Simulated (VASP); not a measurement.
A run of VASP 6.6.1 is set up as follows.

The input POSCAR:

```
SiH5F
1.0
    8.6854290000      0.0000000000      0.0000000000
    0.0000000000      8.6854290000      0.0000000000
    0.0000000000      0.0000000000      8.6854290000
Si H F
4 20 4
Direct
    0.4851458690     -0.0029244382      0.2941017652
    0.7186173533      0.8189117659      0.8366080708
    0.4871261972      0.3702177521      0.9014983601
    0.7537681789      0.5008157916      0.3071696286
    0.3166682958     -0.0314895211      0.3606384901
    0.4916164763     -0.0947679153      0.1416855748
    0.5185351236      0.1512648368      0.2194710244
    0.6187374279     -0.0237754520      0.4156386518
    0.8205466880      0.8473041458      0.9845339821
    0.5497713469      0.8523240476      0.8939224533
    0.7639576583      0.9156024417      0.7112026360
    0.7553225062      0.6494670557      0.7797196891
    0.4007977038      0.4717786537      1.0176123712
    0.4120003744      0.2134264180      0.8925408290
    0.5226224289      0.4315158180      0.7368087402
    0.6367215713      0.3027944849      0.9514671066
    0.9001052222      0.4222013674      0.3620546550
    0.6605085368      0.3786917146      0.2218312993
    0.6895226476      0.5892052079      0.4385621021
    0.7995229712      0.6244366283      0.2102947362
    0.9506611591      0.0512467490      0.1376212965
    1.0604542389      0.3794976621      0.1419618996
    0.4184134140      0.3502532805      0.2972679876
    0.0683904042      1.1311473503      0.9705335223
    0.8996216537      0.0719480868      0.2318135351
    1.0400637666      0.3036810272      0.0630711505
    0.3261784766      0.3782196596      0.3220451172
    0.0630481235      1.0234727611      0.9843843062
```

INCAR.step1

```
ALGO = Normal
EDIFF = 1E-5
ENCUT = 580
GGA = PE
GGA_COMPAT = F
ISMEAR = -1
LASPH = T
LCHARG = F
LREAL = F
LWAVE = T
NBANDS = 52
NELM = 120
PREC = Accurate
SIGMA = 0.05
```

Contents of INCAR.step2:

```
ALGO = Normal
EDIFF = 1E-6
ENCUT = 580
GGA_COMPAT = F
ISIF = 2
ISMEAR = -1
ISTART = 1
IVDW = 12
LASPH = T
LCHARG = F
LMIXTAU = T
LREAL = F
LWAVE = F
METAGGA = R2SCAN
NBANDS = 52
NELM = 120
PREC = Accurate
SIGMA = 0.05
VDW_A1 = 0.49484001
VDW_A2 = 5.73083694
VDW_S6 = 1.0
VDW_S8 = 0.78981345
```

The input KPOINTS:

```
k-points
0
Gamma
  1 1 1
```

Potentials or basis: VASP PAW PBE potentials, release 64 (Si, H, F).

Run with:

```sh
$ cat potpaw_PBE.64/Si/POTCAR potpaw_PBE.64/H/POTCAR potpaw_PBE.64/F/POTCAR > POTCAR
$ cp INCAR.step1 INCAR
$ mpirun -np 1 vasp_gam > vasp.out
$ cp INCAR.step2 INCAR
$ mpirun -np 1 vasp_gam > vasp.out
```

(1) What does it give for the pressure?

(2) Estimate the dispersion energy per atom.

(3) Predict the largest force.

Results:

(1) -1.3 GPa.

(2) -0.013 eV.

(3) 5.358 eV/Å.

Caveat: the k points lie up to 0.72 Å⁻¹ apart; the atoms stand as in a frame of molecular dynamics; the PAW data sets were made with another functional, which shifts forces and pressure a little.

Timing: the r2SCAN+D3(BJ) single point behind this (28 atoms in its input) needed 13 min on one MPI rank of Intel Xeon 8481C. The host was shared with other jobs, which can slow a run.
